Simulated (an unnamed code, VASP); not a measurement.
# One calculation of Zr3CdC, two programs

```xyz
5
Lattice="4.4788 0.0000 0.0000 0.0000 4.4788 0.0000 0.0000 0.0000 4.4788" Properties=species:S:1:pos:R:3 pbc="T T T"
Zr    0.0000    2.2394    2.2394
Zr    2.2394    0.0000    2.2394
Zr    2.2394    2.2394    0.0000
Cd    0.0000    0.0000    0.0000
C     2.2394    2.2394    2.2394
```

Alike in both runs: task single point; functional PBE; k mesh 8 × 8 × 8; occupations gaussian, width 0.1 eV; no spin polarisation.

```csv
,VASP,unnamed code
version,VASP 6.6.1,unnamed code
potentials or method,"VASP PAW PBE potentials, release 64 (Zr_sv, Cd, C)","scalar-relativistic, plane waves, PAW"
plane-wave cutoff (eV),520,420
valence electrons in the cell,52,60
```

|  | VASP | unnamed code | unnamed code less VASP |
| --- | --- | --- | --- |
| gap on the k mesh at the Fermi level (eV) | none | none | - |
| pressure (GPa) | 9.4 | 9.2 | -0.19 |

A gap of «none» marks a metal or a gap that the smearing closes. The functional is the same, so the differences come from potentials, cutoffs and numerics. VASP's potentials hold 52 valence electrons a cell and the unnamed code's 60, so a difference there can come from the potentials and not from the codes.

Time and hardware:

- unnamed code: 1.6 s of wall time on 1 thread of an AMD EPYC 9R45 (Zen 5), started by `dft run input.yaml --threads 1 --pin off --max-ram 2048MiB --backend cpu --events-out ev --progress --plain --runs-dir out`.

Each time is that of a single run on a host shared with other jobs, which can slow it. A time includes anything else that the run computed. The unnamed code was a development build.
